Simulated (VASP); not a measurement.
A run of VASP 6.6.1 is set up as follows.

Contents of INCAR:

```
SYSTEM = LuScAs2
PREC = Accurate
ENCUT = 520
EDIFF = 1E-7
ISMEAR = -1
SIGMA = 0.069
LREAL = Auto
LASPH = .True.
NELM = 100
ALGO = Normal
ISIF = 2
LWAVE = .False.
LCHARG = .False.
GGA = PE
NBANDS = 106
```

Contents of KPOINTS:

```
regular mesh
0
Gamma
  2 2 2
  0 0 0
```

POSCAR

```
LuScAs2
1.0
    7.8937986761      0.0000000000      0.0000000000
    0.0000000000      7.8937986761      0.0000000000
    0.0000000000      0.0000000000      5.5797534964
Sc As Lu
4 8 4
Direct
   -0.0003669969      0.0072820454      0.0063155120
   -0.0055661414      0.5022058660     -0.0167381946
    0.5033384006      0.0085454422     -0.0108848895
    0.5018468500      0.4956664289     -0.0007649083
   -0.0070340025     -0.0033650465      0.4953127413
    0.2495807254      0.2506750021     -0.0018464973
   -0.0086214512      0.5035573066      0.4959468195
    0.2533454528      0.7504398380      0.0022364787
    0.4915982988     -0.0002223264      0.5020748680
    0.7524642119      0.2456690473     -0.0065732294
    0.5019626371      0.5031595260      0.5136065602
    0.7617617635      0.7515513435      0.0005579100
    0.2577508097      0.2507810347      0.4995546850
    0.2485995755      0.7507869460      0.5035555785
    0.7486879565      0.2439037375      0.4998887499
    0.7477208683      0.7508619415      0.5013936551
```

Potentials or basis: VASP PAW PBE potentials, release 64 (Sc_sv, As, Lu).

Launch:

```console
$ cat potpaw_PBE.64/Sc_sv/POTCAR potpaw_PBE.64/As/POTCAR potpaw_PBE.64/Lu/POTCAR > POTCAR
$ mpirun -np 1 vasp_std > vasp.out
```

Q: Estimate the band gap on the k mesh.

A: 0.60 eV.

Q: What does it give for the pressure?

A: 1.4 GPa.

Q: What does it give for the largest force?

A: 0.801 eV/Å.

Forces on the atoms (eV/Å):
```
Sc   0.197 -0.347 -0.260
Sc   0.347 -0.023  0.365
Sc  -0.181 -0.466  0.338
Sc  -0.055  0.313  0.329
As   0.541  0.350  0.240
As   0.022  0.109  0.083
As   0.461 -0.406 -0.175
As   0.015  0.001 -0.005
As   0.490 -0.092 -0.260
As  -0.077  0.292  0.319
As  -0.122 -0.171 -0.542
As  -0.586  0.041  0.014
Lu  -0.766  0.223 -0.074
Lu  -0.166 -0.186 -0.061
Lu   0.008  0.324 -0.247
Lu  -0.129  0.037 -0.065
```

Caveat: the k points lie up to 0.56 Å⁻¹ apart; the atoms stand as in a frame of molecular dynamics; semilocal functionals underestimate gaps, and a narrow one can read as zero; spin-orbit coupling is left out, which moves the levels of the heavy elements. A k mesh can miss the band edges.

Run time: the PBE single point behind this (16 atoms in its input) took 11 min of wall time on one MPI rank of Intel Xeon Platinum 8259CL (Skylake/Cascade Lake). The host was shared with other jobs.
